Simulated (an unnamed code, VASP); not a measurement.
**Two plane-wave programs on WSe2**

The input INCAR:

```
SYSTEM = WSe2
PREC = Accurate
ENCUT = 520
EDIFF = 1E-6
ISMEAR = 0
SIGMA = 0.05
LREAL = .False.
LASPH = .True.
NELM = 100
ALGO = Normal
ISIF = 2
LWAVE = .False.
LCHARG = .False.
LDIPOL = .True.
IDIPOL = 3
DIPOL = 0.5 0.5 0.393
GGA = PE
IVDW = 12
NBANDS = 35
```

File KPOINTS:

```
Automatic mesh
0
Gamma
  9 9 1
  0 0 0
```

POSCAR

```
WSe2
1.0
    3.2854929709      0.0000000000      0.0000000000
   -1.6427464855      2.8453203767      0.0000000000
    0.0000000000      0.0000000000     24.2386466774
Se W
4 2
Direct
    0.3333333333      0.6666666667      0.1856539294
    0.3333333333      0.6666666667      0.3246601777
    0.7777777778      0.2222222222      0.4620440855
    0.7777777778      0.2222222222      0.6010503338
    0.6666666667      0.3333333333      0.2551570536
    0.4444444444      0.5555555556      0.5315472097
```

Input for the unnamed code:

```yaml
crystal:
  lattice:
    - [3.2854929709, 0.0, 0.0]
    - [-1.6427464855, 2.8453203767, 0.0]
    - [0.0, 0.0, 24.2386466774]
  atoms:
    - { symbol: Se, position: [0.3333333333, 0.6666666667, 0.1856539294] }
    - { symbol: W, position: [0.6666666667, 0.3333333333, 0.2551570536] }
    - { symbol: Se, position: [0.3333333333, 0.6666666667, 0.3246601777] }
    - { symbol: Se, position: [0.7777777778, 0.2222222222, 0.4620440855] }
    - { symbol: W, position: [0.4444444444, 0.5555555556, 0.5315472097] }
    - { symbol: Se, position: [0.7777777778, 0.2222222222, 0.6010503338] }
basis:
  ecutwfc: 420
kpoints:
  mp_grid: { grid: [9, 9, 1] }
hamiltonian:
  xc: pbe
  pseudopotentials: { kind: paw, paw: { folder: soft_1 } }
  dispersion: d3bj
scf:
  occupations: { method: gaussian, width: 0.05 }
output:
  forces: true
  eigenvalues: true
efield:
  axis: 3
  dipole_correction: true
  ramp_width: 0.04
```

Alike in both runs: task single point; functional PBE; dispersion D3(BJ); k mesh 9 × 9 × 1; occupations gaussian, width 0.05 eV; no spin polarisation.

|  | VASP | unnamed code |
| --- | --- | --- |
| version | VASP 6.6.1 | unnamed code |
| potentials or method | VASP PAW PBE potentials, release 64 (Se, W_sv) | scalar-relativistic, plane waves, PAW |
| plane-wave cutoff (eV) | 520 | 420 |
| valence electrons in the cell | 52 | 92 |

|  | VASP | unnamed code | unnamed code less VASP |
| --- | --- | --- | --- |
| gap on the k mesh at the Fermi level (eV) | 1.50 | 1.49 | -0.001 |
| least direct gap on the mesh (eV) | 1.64 | 1.64 | +0.004 |
| rms of the force components (eV/Å) | 0.034 | 0.019 | -0.0151 |

VASP's potentials hold 52 valence electrons a cell and the unnamed code's 92, so a difference there can come from the potentials and not from the codes.

Spin-orbit coupling is off throughout.

Cost of the runs:

|  | unnamed code | VASP |
| --- | --- | --- |
| wall time | 36 s | not given |
| run on | 2 threads | 1 core |
| processor | Arm Neoverse N1 | Intel Xeon 6975P-C (Granite Rapids) |
| launch command | `dft run input.yaml --threads 2 --pin off --max-ram 6144MiB --backend cpu --events-out ev --progress --plain --runs-dir out` | `mpirun -np 1 vasp_std > vasp.out` |

Each run was timed once on a host shared with other jobs, which can slow it. A time includes anything else that the run computed. The unnamed code was a development build.
